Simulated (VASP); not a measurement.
## CuO: single point with LDA+U

CuO:

```
CELL_PARAMETERS angstrom
3.28802 0.00000 0.00000
-1.64401 2.84751 0.00000
0.00000 0.00000 10.77005
ATOMIC_POSITIONS crystal
Cu 0.66667 0.33333 0.00000
Cu 0.33333 0.66667 0.25000
Cu 0.66667 0.33333 0.50000
Cu 0.33333 0.66667 0.75000
O 0.66667 0.33333 0.31260
O 0.33333 0.66667 0.06260
O 0.66667 0.33333 0.81260
O 0.33333 0.66667 0.56260
```

| Property | Result |
| --- | --- |
| Program | VASP 6.6.1 |
| Task | single point |
| Functional | LDA |
| Potentials or basis | VASP PAW LDA potentials, release 64 (Cu, O) |
| Cutoff | 600 eV |
| k mesh | 7 × 7 × 2 |
| Occupations | gaussian, width 0.05 eV |
| Spin | collinear spin, zero start |
| Starting moments | [0.0, 0.0, 0.0, 0.0, 0.0, 0.0, 0.0, 0.0] μB |
| Fixed moment | 0 μB |
| Hubbard terms | Cu d U = 1.0 eV |
| Dipole correction | no |
| Further INCAR settings | ALGO = Normal; EDIFF = 1e-06; NBANDS = 48 |

| Property | Result |
| --- | --- |
| Pressure | -20.2 GPa |
| Largest force | 0.041 eV/Å |
| Net moment | 0.00 μB per cell |
| Valence electrons inside the program's atomic spheres | Cu 9.81; O 4.86 |

Forces in eV/Å, atoms in the order of the input:
```
Cu   0.000  0.000 -0.041
Cu   0.000  0.000 -0.041
Cu   0.000  0.000 -0.041
Cu   0.000  0.000 -0.041
O    0.000  0.000  0.041
O    0.000  0.000  0.041
O    0.000  0.000  0.041
O    0.000  0.000  0.041
```

Stress tensor (GPa, compression positive):
```
-20.47   0.00   0.00
  0.00 -20.47   0.00
  0.00   0.00 -19.66
```

Eigenvalues of the final occupation matrices:
| site | spin | trace | eigenvalues |
| --- | --- | --- | --- |
| site 1 d | 1 | 4.58 | 0.89 0.89 0.90 0.95 0.95 |
| site 1 d | 2 | 4.58 | 0.89 0.89 0.90 0.95 0.95 |
| site 2 d | 1 | 4.58 | 0.89 0.89 0.90 0.95 0.95 |
| site 2 d | 2 | 4.58 | 0.89 0.89 0.90 0.95 0.95 |
| site 3 d | 1 | 4.58 | 0.89 0.89 0.90 0.95 0.95 |
| site 3 d | 2 | 4.58 | 0.89 0.89 0.90 0.95 0.95 |
| site 4 d | 1 | 4.58 | 0.89 0.89 0.90 0.95 0.95 |
| site 4 d | 2 | 4.58 | 0.89 0.89 0.90 0.95 0.95 |

Wall time 6.5 min on 1 thread of Oxide Virtual Turin-like Processor (shared host), peak memory 0.25 GiB.

Caveat: the cell stands under tension; the total moment is fixed, so each spin has its own Fermi level.
